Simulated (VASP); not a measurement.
## Ti3B2: relaxation of cell and atoms with PBE

The system is Ti3B2.

```
Ti B
1.0
     1.52850    0.88248    7.08536
    -1.52850    0.88248    7.08536
     0.00000   -1.76496    7.08536
Ti B
3 2
Direct
  0.00000 0.00000 0.00000
  0.20950 0.20950 0.20950
  0.79050 0.79050 0.79050
  0.40000 0.40000 0.40000
  0.60000 0.60000 0.60000
```

| Property | Result |
| --- | --- |
| Program | VASP 6.6.1 |
| Task | relaxation of cell and atoms |
| Functional | PBE |
| Potentials or basis | VASP PAW PBE potentials, release 64 (Ti_sv, B) |
| Cutoff | 600 eV |
| k mesh | 6 × 6 × 6 |
| Occupations | gaussian, width 0.1 eV |
| Spin | no spin polarisation |
| Dipole correction | no |
| Further INCAR settings | ALGO = Normal; EDIFF = 1e-06; IBRION = 2; EDIFFG = -0.04; NSW = 90; ISIF = 3 |

* Relaxed volume: 13.44 Å³/atom
* Relaxed cell: a = 8.053 Å, b = 8.053 Å, c = 8.053 Å, α = 22.52°, β = 22.52°, γ = 22.52°
* Space group after relaxing (to 0.1 Å): R-3m (No. 166)
* Energy gained by relaxing: 217.5 meV/atom
* Ionic steps: 14
* Pressure after relaxing: -0.1 GPa
* Largest force after relaxing: 0.019 eV/Å
* Band gap on the k mesh: zero (bands 21 and 22 overlap by 0.29 eV)

Forces in eV/Å, atoms in the order of the input:
```
Ti   0.000  0.000  0.000
Ti   0.000  0.000 -0.001
Ti   0.000  0.000  0.001
B    0.000  0.000  0.019
B    0.000  0.000 -0.019
```

Stress tensor (GPa, compression positive):
```
 0.03  0.00  0.00
 0.00  0.03  0.00
 0.00  0.00 -0.27
```

Step by step:
```tsv
step	energy change (eV)	largest force (eV/Å)	pressure (GPa)	volume (Å³)
1	0.0000	2.3611	19.40	57.34
2	-0.6819	1.2209	-9.13	69.65
3	-0.7330	1.3712	-4.38	66.74
4	-0.9266	0.6611	0.08	65.54
5	-0.9491	0.6496	2.76	64.95
6	-1.0060	0.2842	-0.48	66.67
7	-1.0126	0.1172	-1.91	67.50
8	-1.0545	0.0646	-0.16	66.96
9	-1.0638	0.2287	1.04	66.60
10	-1.0841	0.1801	-0.73	67.41
11	-1.0842	0.1776	-0.77	67.46
12	-1.0856	0.0660	0.93	66.80
13	-1.0871	0.0714	0.21	67.07
14	-1.0876	0.0187	-0.07	67.22
```

Final structure:
```xyz
5
Lattice="1.5727 0.9080 7.8457 -1.5727 0.9080 7.8457 0.0000 -1.8160 7.8457" Properties=species:S:1:pos:R:3 pbc="T T T"
Ti    0.0000    0.0000    0.0000
Ti    0.0000    0.0000    5.2517
Ti    0.0000    0.0000   18.2854
B     0.0000    0.0000    9.2025
B     0.0000    0.0000   14.3346
```

Levels at points of the mesh, in eV from the Fermi level:
```tsv
k point	band 19	band 20	band 21	band 22	band 23	band 24
(0.00, 0.00, 0.00)	-0.78	0.23	0.23	0.96	1.39	1.39
(0.50, 0.00, 0.00)	-0.94	-0.67	-0.32	0.30	0.44	2.22
(0.50, 0.50, 0.00)	-0.96	-0.81	-0.40	-0.03	0.47	2.72
(0.50, 0.50, 0.50)	-0.05	0.10	0.10	0.63	1.18	1.18
```

It took 20 min on 1 thread of Intel(R) Xeon(R) 6975P-C (Granite Rapids) (shared host), peak memory 0.58 GiB.

Caveat: the k points lie up to 0.39 Å⁻¹ apart in the final cell; the volume moved by over 15 % at a fixed basis, so the end points are rough.
